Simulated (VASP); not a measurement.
# SiMo3 (Pm-3n) in VASP: single point with PBE

Aim: the single point of SiMo3 with PBE.

Program: VASP 6.6.1. These are calculated values, not measurements. Logs are shortened: lines on timing, memory, paths and dates and some standing lists are left out, and cuts for length are marked.

**1. The cell of the first run**

The structure is cubic, space group Pm-3n (No. 223). Conventional cell: a = 4.793 Å, b = 4.793 Å, c = 4.793 Å, α = 90.00°, β = 90.00°, γ = 90.00°. Within 3.5 Å of Si (site symmetry m-3) lie 12 Mo at 2.68 Å. Within 3.2 Å of Mo (site symmetry -4m2) lie 10 Mo at 2.40 to 2.94 Å and 4 Si at 2.68 Å.

**2. Single point, PBE (13.76 Å³/atom)**

File INCAR:

```
PREC = Accurate
ENCUT = 520
EDIFF = 1E-6
ISMEAR = -1
SIGMA = 0.05
LREAL = False
LASPH = True
NELM = 60
ALGO = Normal
ISIF = 2
LWAVE = False
LCHARG = False
GGA = PE
NBANDS = 56
```

File KPOINTS:

```
Automatic mesh
0
Gamma
  10 10 10
```

File POSCAR:

```
SiMo3
1.0
    4.7931148300      0.0000000000      0.0000000000
    0.0000000000      4.7931148300      0.0000000000
    0.0000000000      0.0000000000      4.7931148300
Si Mo
2 6
Direct
    0.0000000000      0.0000000000      0.0000000000
    0.5000000000      0.5000000000      0.5000000000
    0.2500000000      0.0000000000      0.5000000000
    0.5000000000      0.7500000000      0.0000000000
    0.7500000000      0.0000000000      0.5000000000
    0.5000000000      0.2500000000      0.0000000000
    0.0000000000      0.5000000000      0.7500000000
    0.0000000000      0.5000000000      0.2500000000
```

Potentials or basis: VASP PAW PBE potentials, release 64 (Si, Mo_sv).

Started as:

```sh
$ cat potpaw_PBE.64/Si/POTCAR potpaw_PBE.64/Mo_sv/POTCAR > POTCAR
$ mpirun -np 1 vasp_std > vasp.out
```

OUTCAR:

```text
PREC = Accurate
   ENCUT = 520
   EDIFF = 1E-6
   ISMEAR = -1
   LREAL = False
   LASPH = True
   NELM = 60
   ISIF = 2
   GGA = PE

 ion  position               nearest neighbor table
   1  0.000  0.000  0.000-   3 2.68   4 2.68   5 2.68   6 2.68   7 2.68   8 2.68   3 2.68   5 2.68
                             7 2.68   8 2.68   4 2.68   6 2.68
   2  0.500  0.500  0.500-   3 2.68   4 2.68   5 2.68   6 2.68   7 2.68   8 2.68   4 2.68   6 2.68
                             3 2.68   5 2.68   7 2.68   8 2.68
   3  0.250  0.000  0.500-   5 2.40   5 2.40   1 2.68   1 2.68   2 2.68   2 2.68   8 2.94   4 2.94
                             4 2.94   6 2.94   6 2.94   7 2.94   8 2.94   7 2.94
   4  0.500  0.750  0.000-   6 2.40   6 2.40   1 2.68   2 2.68   2 2.68   1 2.68   8 2.94   5 2.94
                             3 2.94   5 2.94   3 2.94   7 2.94   7 2.94   8 2.94
   5  0.750  0.000  0.500-   3 2.40   3 2.40   1 2.68   1 2.68   2 2.68   2 2.68   8 2.94   4 2.94
                             4 2.94   6 2.94   6 2.94   7 2.94   8 2.94   7 2.94
   6  0.500  0.250  0.000-   4 2.40   4 2.40   1 2.68   2 2.68   2 2.68   1 2.68   8 2.94   3 2.94
                             3 2.94   5 2.94   5 2.94   7 2.94   7 2.94   8 2.94
   7  0.000  0.500  0.750-   8 2.40   8 2.40   1 2.68   2 2.68   1 2.68   2 2.68   3 2.94   4 2.94
                             5 2.94   3 2.94   5 2.94   6 2.94   4 2.94   6 2.94
   8  0.000  0.500  0.250-   7 2.40   7 2.40   1 2.68   2 2.68   1 2.68   2 2.68   3 2.94   4 2.94
                             5 2.94   3 2.94   5 2.94   6 2.94   4 2.94   6 2.94

  LATTYP: Found a simple cubic cell.
 ALAT       =     4.7931148300

  Lattice vectors:

 A1 = (   4.7931148300,   0.0000000000,   0.0000000000)
 A2 = (   0.0000000000,   4.7931148300,   0.0000000000)
 A3 = (   0.0000000000,   0.0000000000,   4.7931148300)

Analysis of symmetry for initial positions (statically):
=====================================================================
 Subroutine PRICEL returns:
 Original cell was already a primitive cell.

 Routine SETGRP: Setting up the symmetry group for a
 simple cubic supercell.

 Subroutine GETGRP returns: Found 48 space group operations
 (whereof 24 operations were pure point group operations)
 out of a pool of 48 trial point group operations.

The static configuration has the point symmetry T_h .
 The point group associated with its full space group is O_h .

Analysis of symmetry for dynamics (positions and initial velocities):
=====================================================================
 Subroutine PRICEL returns:
 Original cell was already a primitive cell.

 Routine SETGRP: Setting up the symmetry group for a
 simple cubic supercell.

 Subroutine GETGRP returns: Found 48 space group operations
 (whereof 24 operations were pure point group operations)
 out of a pool of 48 trial point group operations.

The dynamic configuration has the point symmetry T_h .
 The point group associated with its full space group is O_h .

 Subroutine INISYM returns: Found 48 space group operations
 (whereof 24 operations are pure point group operations),
 and found     1 'primitive' translations

----------------------------------------------------------------------------------------

                                     Primitive cell

  volume of cell :     110.1168

  direct lattice vectors                    reciprocal lattice vectors
     4.793114830  0.000000000  0.000000000     0.208632598  0.000000000  0.000000000
     0.000000000  4.793114830  0.000000000     0.000000000  0.208632598  0.000000000
     0.000000000  0.000000000  4.793114830     0.000000000  0.000000000  0.208632598

  length of vectors
     4.793114830  4.793114830  4.793114830     0.208632598  0.208632598  0.208632598

  position of ions in fractional coordinates (direct lattice)
     0.000000000  0.000000000  0.000000000
     0.500000000  0.500000000  0.500000000
     0.250000000  0.000000000  0.500000000
     0.500000000  0.750000000  0.000000000
     0.750000000  0.000000000  0.500000000
     0.500000000  0.250000000  0.000000000
     0.000000000  0.500000000  0.750000000
     0.000000000  0.500000000  0.250000000

  ion indices of the primitive-cell ions
   primitive index   ion index
                 1           1
                 2           2
                 3           3
                 4           4
                 5           5
                 6           6
                 7           7
                 8           8

----------------------------------------------------------------------------------------

 KPOINTS: Automatic mesh

Automatic generation of k-mesh.
 Grid dimensions read from file:
 generate k-points for:   10   10   10

 Generating k-lattice:

  Cartesian coordinates                     Fractional coordinates (reciprocal lattice)
     0.020863260  0.000000000  0.000000000     0.100000000  0.000000000  0.000000000
     0.000000000  0.020863260  0.000000000     0.000000000  0.100000000  0.000000000
     0.000000000  0.000000000  0.020863260     0.000000000  0.000000000  0.100000000

  Length of vectors
     0.020863260  0.020863260  0.020863260

  Shift w.r.t. Gamma in fractional coordinates (k-lattice)
     0.000000000  0.000000000  0.000000000

 Subroutine IBZKPT returns following result:
 ===========================================

 Found     56 irreducible k-points:

 Following reciprocal coordinates:
            Coordinates               Weight
  0.000000  0.000000  0.000000      1.000000
  0.100000  0.000000  0.000000      6.000000
  0.200000  0.000000  0.000000      6.000000
  0.300000  0.000000  0.000000      6.000000
  0.400000  0.000000  0.000000      6.000000
  0.500000  0.000000  0.000000      3.000000
[... 16 lines left out ...]
  0.200000  0.100000  0.100000     24.000000
  0.300000  0.100000  0.100000     24.000000
 [... further k-points ...]
   k-points           NKPTS =     56   k-points in BZ     NKDIM =     56   number of bands    NBANDS=     56
   number of dos      NEDOS =    301   number of ions     NIONS =      8
   total plane-waves  NPLWV =  46656
   dimension x,y,z NGX =    36 NGY =   36 NGZ =   36
   dimension x,y,z NGXF=    72 NGYF=   72 NGZF=   72
   ions per type =               2   6
   NGX,Y,Z   is equivalent  to a cutoff of  12.49, 12.49, 12.49 a.u.
   NGXF,Y,Z  is equivalent  to a cutoff of  24.97, 24.97, 24.97 a.u.
 SYSTEM =  unknown system
   PREC   = accura    normal or accurate (medium, high low for compatibility)
   ISTART =      0    job   : 0-new  1-cont  2-samecut
   ICHARG =      2    charge: 1-file 2-atom 10-const
   ISPIN  =      1    spin polarized calculation?
   LNONCOLLINEAR =      F non collinear calculations
   LSORBIT =      F    spin-orbit coupling
   LASPH  =      T    aspherical Exc in radial PAW
   ENCUT  =  520.0 eV  38.22 Ry    6.18 a.u.   8.91  8.91  8.91*2*pi/ulx,y,z
   NELM   =     60;   NELMIN=  2; NELMDL= -5     # of ELM steps
   EDIFF  = 0.1E-05   stopping-criterion for ELM
   LREAL  =      F    real-space projection
   EDIFFG = 0.1E-04   stopping-criterion for IOM
   NSW    =      0    number of steps for IOM
   IBRION =     -1    ionic relax: 0-MD 1-quasi-New 2-CG
   NFREE  =      0    steps in history (QN), initial steepest desc. (CG)
   ISIF   =      2    stress and relaxation
   ISYM   =      2    0-nonsym 1-usesym 2-fastsym
   POTIM  = 0.5000    time-step for ionic-motion
   TEBEG  =    0.0;   TEEND  =   0.0 temperature during run
   PSTRESS=    0.0 pullay stress
   NELECT =      92.0000    total number of electrons
   NUPDOWN=      -1.0000    fix difference up-down
   EMIN   =  10.00;   EMAX   =-10.00  energy-range for DOS
   EFERMI =   0.00;   METHOD = LEGACY
   ISMEAR =    -1;   SIGMA  =   0.05  broadening in eV -4-tet -1-fermi 0-gaus
   EFERMI_NEDOS =   21; number of points for ismear=-14 and -15
   IALGO  =     38    algorithm
   IMIX   =      4    mixing-type and parameters
     AMIX     =   0.40;   BMIX     =  1.00
     AMIX_MAG =   1.60;   BMIX_MAG =  1.00
  volume/ion in A,a.u.               =      13.76        92.89
  Fermi-wavevector in a.u.,A,eV,Ry     =   1.541888  2.913747 32.346760  2.377420
  Thomas-Fermi vector in A             =   2.647771
   LORBIT       =      0    0 simple, 1 ext, 2 COOP (PROOUT), +10 PAW based schemes
   GGA     = PE    functional components
   LHFCALC =     F    Hartree Fock is set to
   AEXX    =    0.0000 exact exchange contribution
   IVDW    =     0    specifies the selected vdW correction
   LEPSILON=     F    determine dielectric tensor
   LRPA    =     F    only Hartree local field effects (RPA)
 non-spin polarized calculation
  energy-cutoff  :      520.00
  volume of cell :      110.12
 maximum number of plane-waves:      3016
 NGX is ok and might be reduce to    36

 number of electron      92.0000038 magnetization

 Free energy of the ion-electron system (eV)
  ---------------------------------------------------
  ext. energy  EPLUGINS =         0.00000000
  ---------------------------------------------------
  free energy    TOTEN  =       -78.51065834 eV

  energy without entropy =      -78.48117379  energy(sigma->0) =      -78.49591606

 E-fermi :  13.7329     XC(G=0): -13.4348

 val. band max:       13.7325916863   @ k =   0.4000   0.3000   0.2000
 cond. band min:      13.7426021313   @ k =   0.5000   0.3000   0.2000
 fundamental gap:      0.0100104450
 Fermi energy:        13.7328842154

 k-point     1 :       0.0000    0.0000    0.0000
  band No.  band energies     occupation
      1     -47.5765      2.00000
      2     -47.4272      2.00000
      3     -47.4272      2.00000
      4     -47.0235      2.00000
      5     -47.0235      2.00000
      6     -47.0235      2.00000
[... 48 lines left out ...]
     55      16.6531      0.00000
     56      16.7068      0.00000

 k-point     2 :       0.1000    0.0000    0.0000
  band No.  band energies     occupation
      1     -47.5707      2.00000
      2     -47.4300      2.00000
      3     -47.4200      2.00000
      4     -47.0348      2.00000
      5     -47.0235      2.00000
      6     -47.0235      2.00000
[... 48 lines left out ...]
     55      16.5823      0.00000
     56      16.7618      0.00000

 k-point     3 :       0.2000    0.0000    0.0000
  band No.  band energies     occupation
      1     -47.5550      2.00000
      2     -47.4381      2.00000
      3     -47.3978      2.00000
      4     -47.0674      2.00000
      5     -47.0235      2.00000
      6     -47.0235      2.00000
[... 1172 lines left out ...]
 k-point    23 :       0.2000    0.1000    0.1000
  band No.  band energies     occupation
      1     -47.5429      2.00000
      2     -47.4284      2.00000
      3     -47.3988      2.00000
      4     -47.0678      2.00000
      5     -47.0357      2.00000
      6     -47.0337      2.00000
[... 48 lines left out ...]
     55      16.5143      0.00000
     56      16.8512      0.00000

 k-point    24 :       0.3000    0.1000    0.1000
  band No.  band energies     occupation
      1     -47.5213      2.00000
      2     -47.4409      2.00000
      3     -47.3612      2.00000
      4     -47.1179      2.00000
      5     -47.0355      2.00000
      6     -47.0340      2.00000
[... 48 lines left out ...]
     55      16.4004      0.00000
     56      16.7180      0.00000

 [... further k-points ...]

------------------------ aborting loop because EDIFF is reached ----------------------------------------

  FORCE on cell =-STRESS in cart. coord.  units (eV):
  Direction    XX          YY          ZZ          XY          YZ          ZX
  --------------------------------------------------------------------------------------
  -------------------------------------------------------------------------------------
  Total       14.3401228     14.3401228     14.3401228     -0.0000000     -0.0000000     -0.0000000
  in kB      208.6459461    208.6459461    208.6459461     -0.0000000     -0.0000000     -0.0000000
  external PRESSURE =     208.6459461 kB  Pullay stress =       0.0000000 kB

 VOLUME and BASIS-vectors are now :
 -----------------------------------------------------------------------------
  energy-cutoff  :      520.00
  volume of cell :      110.12
      direct lattice vectors                 reciprocal lattice vectors
     4.793114830  0.000000000  0.000000000     0.208632598  0.000000000  0.000000000
     0.000000000  4.793114830  0.000000000     0.000000000  0.208632598  0.000000000
     0.000000000  0.000000000  4.793114830     0.000000000  0.000000000  0.208632598

 POSITION                                       TOTAL-FORCE (eV/Angst)
 -----------------------------------------------------------------------------------
      0.00000      0.00000      0.00000         0.000000      0.000000     -0.000000
      2.39656      2.39656      2.39656         0.000000      0.000000     -0.000000
      1.19828      0.00000      2.39656        -0.000000      0.000000      0.000000
      2.39656      3.59484      0.00000        -0.000000      0.000000      0.000000
      3.59484      0.00000      2.39656         0.000000     -0.000000     -0.000000
      2.39656      1.19828      0.00000        -0.000000     -0.000000      0.000000
      0.00000      2.39656      3.59484         0.000000      0.000000     -0.000000
      0.00000      2.39656      1.19828         0.000000     -0.000000      0.000000
 -----------------------------------------------------------------------------------
    total drift:                                0.000000      0.000000     -0.000000

  FREE ENERGIE OF THE ION-ELECTRON SYSTEM (eV)
  ---------------------------------------------------
  free  energy   TOTEN  =       -78.5106583381 eV

  energy  without entropy=      -78.4811737916  energy(sigma->0) =      -78.49591606
```

Run time: 3.4 min. Hardware: 1 thread of AMD EPYC 7R13 (Zen 3), shared host; peak memory 0.33 GiB.

What came out:

```yaml
Free_energy: -78.5107 eV
Pressure: 20.9 GPa
Band_gap_on_the_k_mesh: zero (bands 46 and 47 overlap by 2.55 eV)
```

Caveat: the cell stands under pressure.
